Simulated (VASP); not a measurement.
A run of VASP 6.6.1:

The input INCAR:

```
SYSTEM = Dy3GaS2
PREC = Accurate ; ENCUT = 500
EDIFF = 1E-7 ; ISMEAR = 0
SIGMA = 0.2 ; LREAL = .False.
LASPH = .True. ; NELM = 200
ALGO = Normal ; ISIF = 3
LWAVE = .False. ; LCHARG = .False.
GGA = PE ; IBRION = 2
NSW = 36 ; EDIFFG = -0.08
GGA_COMPAT = .False. ; NELMIN = 4
LMAXMIX = 6
```

The input KPOINTS:

```
Automatic mesh
0
Gamma
  3 3 4
  0 0 0
```

The input POSCAR:

```
Dy3GaS2
1.0
    6.2577059300      0.0000000000      0.0000000000
   -3.1288529600      5.4193323000      0.0000000000
    0.0000000000      0.0000000000      4.1690966600
Dy Ga S
3 1 2
Direct
    0.5000000000      0.0000000000      0.5000000000
    0.0000000000      0.5000000000      0.5000000000
    0.5000000000      0.5000000000      0.5000000000
    0.0000000000      0.0000000000      0.0000000000
    0.6666666700      0.3333333300      0.0000000000
    0.3333333300      0.6666666700      0.0000000000
```

Potentials or basis: VASP PAW PBE potentials, release 64 (Dy_3, Ga_d, S), 4f in core.

Launch:

```sh
$ cat potpaw_PBE.64/Dy_3/POTCAR potpaw_PBE.64/Ga_d/POTCAR potpaw_PBE.64/S/POTCAR > POTCAR
$ mpirun -np 1 vasp_std > vasp.out
```

Hardware: 1 thread of Intel(R) Xeon(R) Platinum 8488C (Sapphire Rapids), on a shared host.

Estimate the wall time of this run.

It took 4.3 min on 1 thread of Intel(R) Xeon(R) Platinum 8488C (Sapphire Rapids), with other jobs on the host, peak memory 0.29 GiB. Counts: scf iterations 83, k points 9, ion steps 8.
